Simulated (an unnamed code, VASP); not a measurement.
**One calculation of HPt12, two programs**

The input INCAR:

```
SYSTEM = HPt12
PREC = Accurate ; ENCUT = 520
EDIFF = 1E-6 ; ISMEAR = 0
SIGMA = 0.1 ; LREAL = .False.
LASPH = .True. ; NELM = 150
ALGO = Fast ; ISIF = 2
LWAVE = .False. ; LCHARG = .True.
ISPIN = 2 ; MAGMOM = 0 0 0 0 0 0 0 0 0 0 0 0 1
LORBIT = 11 ; LMAXMIX = 4
LDIPOL = .True. ; IDIPOL = 3
DIPOL = 0.5 0.5 0.294 ; GGA = PE
LVHAR = .True. ; LVACPOTAV = .True.
NBANDS = 76 ; KPAR = 4
```

The input KPOINTS:

```
Automatic mesh
0
Gamma
  5 5 1
  0 0 0
```

Contents of POSCAR:

```
HPt12
1.0
    5.6145835605      0.0000000000      0.0000000000
    0.0000000000      5.6145835605      0.0000000000
    0.0000000000      0.0000000000     20.8516597862
Pt H
12 1
Direct
    0.2500000000      0.2500000000      0.1918312519
    0.2500000000      0.7500000000      0.1918312519
    0.7500000000      0.2500000000      0.1918312519
    0.7500000000      0.7500000000      0.1918312519
    0.0000000000      0.0000000000      0.2842219789
    0.0000000000      0.5000000000      0.2842219789
    0.5000000000      0.0000000000      0.2842219789
    0.5000000000      0.5000000000      0.2842219789
    0.2500000000      0.2500000000      0.3765484315
    0.2500000000      0.7500000000      0.3765484315
    0.7500000000      0.2500000000      0.3765484315
    0.7500000000      0.7500000000      0.3765484315
    0.5000000000      0.5000000000      0.4134759475
```

Input for the unnamed code:

```yaml
crystal:
  lattice:
    - [5.6145835605, 0.0, 0.0]
    - [0.0, 5.6145835605, 0.0]
    - [0.0, 0.0, 20.8516597862]
  atoms:
    - { symbol: Pt, position: [0.25, 0.25, 0.1918312519] }
    - { symbol: Pt, position: [0.25, 0.75, 0.1918312519] }
    - { symbol: Pt, position: [0.75, 0.25, 0.1918312519] }
    - { symbol: Pt, position: [0.75, 0.75, 0.1918312519] }
    - { symbol: Pt, position: [0.0, 0.0, 0.2842219789] }
    - { symbol: Pt, position: [0.0, 0.5, 0.2842219789] }
    - { symbol: Pt, position: [0.5, 0.0, 0.2842219789] }
    - { symbol: Pt, position: [0.5, 0.5, 0.2842219789] }
    - { symbol: Pt, position: [0.25, 0.25, 0.3765484315] }
    - { symbol: Pt, position: [0.25, 0.75, 0.3765484315] }
    - { symbol: Pt, position: [0.75, 0.25, 0.3765484315] }
    - { symbol: Pt, position: [0.75, 0.75, 0.3765484315] }
    - { symbol: H, position: [0.5, 0.5, 0.4134759475], spin: 1.0 }
basis:
  ecutwfc: 420
kpoints:
  mp_grid: { grid: [5, 5, 1] }
hamiltonian:
  xc: pbe
scf:
  occupations: { method: gaussian, width: 0.1 }
output:
  forces: true
  eigenvalues: true
  populations: true
magnetization:
  spin_polarized: true
efield:
  axis: 3
  dipole_correction: true
  ramp_width: 0.04
```

Alike in both runs: task single point; functional PBE; k mesh 5 × 5 × 1; occupations gaussian, width 0.1 eV; collinear spin.

```csv
,VASP,unnamed code
version,VASP 6.6.1,unnamed code
potentials or method,"VASP PAW PBE potentials, release 64 (Pt, H)","scalar-relativistic, plane waves, PAW"
plane-wave cutoff (eV),520,420
valence electrons in the cell,121,217
```

```tsv
	VASP	unnamed code	unnamed code less VASP
gap on the k mesh at the Fermi level (eV)	none	none	-
rms of the force components (eV/Å)	0.168	0.172	+0.0039
net moment per atom (μB)	0.00	0.00	0.000
work function, face that differs most (eV)	5.60	5.60	-0.004
```

Atom by atom the forces differ by 0.009 eV/Å (rms over components). A gap of «none» marks a metal or a gap that the smearing closes. VASP's potentials hold 121 valence electrons a cell and the unnamed code's 217, so a difference there can come from the potentials and not from the codes. The unnamed code's warnings: seeded moment not kept.

Neither program's run includes spin-orbit coupling.

How long it took:

- unnamed code: 69 s of wall time on 4 threads of an Arm Neoverse V2, started by `dft run input.yaml --threads 4 --pin off --max-ram 12288MiB --backend cpu --events-out ev --progress --plain --runs-dir out`.

Each time is that of a single run on a shared host, so it is rough. A time includes anything else that the run computed. The unnamed code was a development build. These times show the scale of the cost.
